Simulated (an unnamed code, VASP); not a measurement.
## Al2Au: VASP beside the unnamed code

Contents of POSCAR:

```
Al2Au
1.0
    0.0000000000      3.0050700803      3.0050700803
    3.0050700803      0.0000000000      3.0050700803
    3.0050700803      3.0050700803      0.0000000000
Al Au
2 1
Direct
    0.2500000000      0.2500000000      0.2500000000
    0.7500000000      0.7500000000      0.7500000000
    0.0000000000      0.0000000000      0.0000000000
```

INCAR.step1

```
PREC = Accurate
ENCUT = 550
ISMEAR = 0
SIGMA = 0.1
LREAL = F
LASPH = T
NELM = 120
NBANDS = 16
GGA = PE
ALGO = Normal
EDIFF = 1E-5
LWAVE = T
LCHARG = F
GGA_COMPAT = F
```

The input INCAR.step2:

```
PREC = Accurate
ENCUT = 550
EDIFF = 1E-6
ISMEAR = 0
SIGMA = 0.1
LREAL = F
LASPH = T
NELM = 120
ALGO = Normal
ISIF = 2
LWAVE = F
LCHARG = T
METAGGA = R2SCAN
LMIXTAU = T
LELF = T
LVHAR = T
NBANDS = 16
ISTART = 1
GGA_COMPAT = F
```

The input KPOINTS:

```
Automatic mesh
0
Gamma
  12 12 12
```

Input for the unnamed code:

```yaml
crystal:
  lattice:
    - [0.0, 3.0050700803, 3.0050700803]
    - [3.0050700803, 0.0, 3.0050700803]
    - [3.0050700803, 3.0050700803, 0.0]
  atoms:
    - { symbol: Al, position: [0.25, 0.25, 0.25] }
    - { symbol: Al, position: [0.75, 0.75, 0.75] }
    - { symbol: Au, position: [0.0, 0.0, 0.0] }
basis:
  ecutwfc: 500
kpoints:
  mp_grid: { grid: [12, 12, 12] }
hamiltonian:
  xc: r2scan
scf:
  occupations: { method: gaussian, width: 0.1 }
  algorithm: density_mixing
  lower_state_search: standard
output:
  forces: true
  eigenvalues: true
  stress: true
```

Alike in both runs: task single point; functional r2SCAN; k mesh 12 × 12 × 12; occupations gaussian, width 0.1 eV; no spin polarisation.

|  | VASP | unnamed code |
| --- | --- | --- |
| version | VASP 6.6.1 | unnamed code |
| potentials or method | VASP PAW PBE potentials, release 64 (Al, Au) | scalar-relativistic, plane waves, PAW |
| plane-wave cutoff (eV) | 550 | 500 |
| valence electrons in the cell | 17 | 25 |

VASP gave:

```
gap on the k mesh at the Fermi level (eV) : none
pressure (GPa)                            : -0.3
```

Problem. Which values does the unnamed code return?

Solution. gap on the k mesh at the Fermi level (eV): none; pressure (GPa): 0.0.

VASP's potentials were made for PBE, not for r2SCAN. A gap of «none» marks a metal or a gap that the smearing closes. VASP's potentials hold 17 valence electrons a cell and the unnamed code's 25, so a difference there can come from the potentials and not from the codes.

Spin-orbit coupling is off throughout.

Time and hardware:

- unnamed code: 20 s of wall time on 1 thread (processor not recorded), started by `dft run input.yaml --threads 1 --pin off --max-ram 1331MiB --backend cpu --events-out ev --progress --plain --runs-dir out`.

Each run was timed once on a shared host, so it is rough. A run may also have computed things that aren't shown. The unnamed code was a development build. These times show the scale of the cost.
